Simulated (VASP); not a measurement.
Write the native input for VASP 6.6.1 that does the following.

```
Task                   : single point
Functional             : PBEsol
Potentials or basis    : VASP PAW PBE potentials, release 64 (Zn, Se)
Cutoff                 : 500 eV
k mesh                 : 6 × 6 × 6
Occupations            : gaussian, width 0.01 eV
Spin                   : no spin polarisation
Dipole correction      : no
Further INCAR settings : ALGO = Normal; EDIFF = 1e-06; NBANDS = 16
```

The structure of ZnSe lies in POSCAR:

```
ZnSe
1.0
   -0.0304998138      2.8143693748      2.8143693748
    2.8143693748     -0.0304998138      2.8143693748
    2.8143693748      2.8143693748     -0.0304998138
Zn Se
1 1
Direct
   -0.0009053424     -0.0009053424     -0.0009053424
    0.2509053424      0.2509053424      0.2509053424
```

The input as run:

INCAR

```
SYSTEM = ZnSe
  ALGO = Normal
  EDIFF = 1E-6
  ENCUT = 500
  GGA = PS
  GGA_COMPAT = .False.
  ISIF = 2
  ISMEAR = 0
  LASPH = .True.
  LCHARG = .False.
  LREAL = .False.
  LWAVE = .False.
  NBANDS = 16
  NELM = 120
  PREC = Accurate
  SIGMA = 0.01
```

KPOINTS

```
k-points
0
Gamma
  6 6 6
  0 0 0
```

Potentials or basis: VASP PAW PBE potentials, release 64 (Zn, Se).

Launch:

```bash
$ cat potpaw_PBE.64/Zn/POTCAR potpaw_PBE.64/Se/POTCAR > POTCAR
$ mpirun -np 1 vasp_std > vasp.out
```

It gave:

| Property | Result |
| --- | --- |
| Pressure | -0.6 GPa |
| Largest force | 0.004 eV/Å |
| Band gap on the k mesh | 1.12 eV |

Caveat: the PAW data sets were made with another functional, which shifts forces and pressure a little.

Wall time 28 s on 1 thread of Intel(R) Xeon(R) Platinum 8488C (Sapphire Rapids) (shared host), peak memory 0.17 GiB.
